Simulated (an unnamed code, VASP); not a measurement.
# Two plane-wave programs on Mo

```
Mo
1.0
    -0.94462    1.64717    1.64717
     1.64717   -0.94462    1.64717
     1.64717    1.64717   -0.94462
Mo
1
Direct
  0.00000 0.00000 0.00000
```

Alike in both runs: task single point; functional PBE; k mesh 22 × 22 × 22; occupations gaussian, width 0.15 eV; no spin polarisation.

|  | VASP | unnamed code |
| --- | --- | --- |
| version | VASP 6.6.1 | unnamed code |
| potentials or method | VASP PAW PBE potentials, release 64 (Mo_sv) | scalar-relativistic, plane waves, PAW |
| plane-wave cutoff (eV) | 520 | 420 |
| valence electrons in the cell | 14 | 14 |

|  | VASP | unnamed code | unnamed code less VASP |
| --- | --- | --- | --- |
| gap on the k mesh at the Fermi level (eV) | none | none | - |
| pressure (GPa) | 24.9 | 24.1 | -0.82 |
| traceless stress, the component that is largest in VASP (GPa) | -7.55 | -7.54 | +0.016 |

A gap of «none» marks a metal or a gap that the smearing closes. With one functional, cell and mesh, what is left measures potentials, basis and numerics.

How long it took:

- unnamed code: 13 s of wall time on 1 thread of an AMD EPYC 7R43 (Zen 3), started by `dft run input.yaml --threads 1 --pin off --max-ram 2048MiB --backend cpu --events-out ev --progress --plain --runs-dir out`.

Each time is that of a single run on a host shared with other jobs, which can slow it. A time includes anything else that the run computed. The unnamed code was a development build.
